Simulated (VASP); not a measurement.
Input of a VASP 6.6.1 run:

Contents of POSCAR:

```
Al2O3
1.0
   -4.7591429030      0.0000000000      0.0000000000
   -2.3795714515     -4.1215386542      0.0000000000
   -6.6628000642     -1.3738462181      8.6632716240
Al O
8 12
Direct
   -0.2448506544      0.0740417150      0.3543248549
   -0.1948506544      0.5740417150      0.8543248549
    0.1322406544      0.1759582850      0.0485751451
    0.1822406544      0.6759582850      0.5485751451
    0.1572406544      0.4259582850      0.2985751451
    0.2072406544      0.9259582850      0.7985751451
   -0.2198506544      0.3240417150      0.6043248549
    0.7301493456      0.8240417150      0.1043248549
   -0.3126904984      0.6250000000      0.7014500000
    0.6373095016      0.1250000000      0.2014500000
    0.3000804984      0.3186145016      0.7014500000
    0.2500804984      0.8186145016      0.2014500000
   -0.0063050000      0.9313854984      0.7014500000
   -0.0563050000      0.4313854984      0.2014500000
   -0.6749195016      0.8750000000      0.9514500000
    0.2750804984      0.3750000000      0.4514500000
   -0.2876904984      0.1813854984      0.9514500000
   -0.3376904984      0.6813854984      0.4514500000
    0.0186950000      0.5686145016      0.9514500000
   -0.0313050000      0.0686145016      0.4514500000
```

The input INCAR.step1:

```
SYSTEM = Al2O3
PREC     = Accurate       ! precision mode
ENCUT    = 660            ! plane-wave cutoff, eV
ISMEAR   = 0              ! smearing method
SIGMA    = 0.05           ! smearing width, eV
LREAL    = .FALSE.        ! projectors in reciprocal space
LASPH    = .TRUE.         ! aspherical terms in the spheres
NELM     = 120            ! most SCF steps
NBANDS   = 64             ! bands
GGA      = PE             ! functional
ALGO     = Normal         ! electronic algorithm
EDIFF    = 1E-5           ! SCF threshold, eV
LWAVE    = .TRUE.         ! write WAVECAR
LCHARG   = .FALSE.        ! write CHGCAR
GGA_COMPAT= .FALSE.
```

The input INCAR.step2:

```
SYSTEM = Al2O3
PREC     = Accurate       ! precision mode
ENCUT    = 660            ! plane-wave cutoff, eV
EDIFF    = 1E-6           ! SCF threshold, eV
ISMEAR   = 0              ! smearing method
SIGMA    = 0.05           ! smearing width, eV
LREAL    = .FALSE.        ! projectors in reciprocal space
LASPH    = .TRUE.         ! aspherical terms in the spheres
NELM     = 120            ! most SCF steps
ALGO     = Normal         ! electronic algorithm
ISIF     = 2              ! what is computed and relaxed
LWAVE    = .FALSE.        ! write WAVECAR
LCHARG   = .FALSE.        ! write CHGCAR
METAGGA  = R2SCAN         ! meta-GGA
LMIXTAU  = .TRUE.       
NBANDS   = 64             ! bands
ISTART   = 1            
GGA_COMPAT= .FALSE.
```

File KPOINTS:

```
Automatic mesh
0
G
  6 6 3
  0 0 0
```

Potentials or basis: VASP PAW PBE potentials, release 64 (Al, O).

The run is started by

```bash
$ cat potpaw_PBE.64/Al/POTCAR potpaw_PBE.64/O/POTCAR > POTCAR
$ cp INCAR.step1 INCAR
$ mpirun -np 1 vasp_std > vasp.out
$ cp INCAR.step2 INCAR
$ mpirun -np 1 vasp_std > vasp.out
```

Q: Estimate the band gap on the k mesh.

A: 6.69 eV.

Q: Predict the pressure.

A: 2.6 GPa.

Stress tensor (GPa, compression positive):
```
 1.34  0.16 -7.04
 0.16  2.00 -0.38
-7.04 -0.38  4.35
```

Caveat: the PAW data sets were made with another functional, which shifts forces and pressure a little; an odd mesh through Γ misses points on the zone boundary, where band edges can lie.

Timing: the r2SCAN single point behind this (20 atoms in its input) took 1.7 h on one MPI rank of Intel Xeon 8259CL. The host was shared with other jobs.
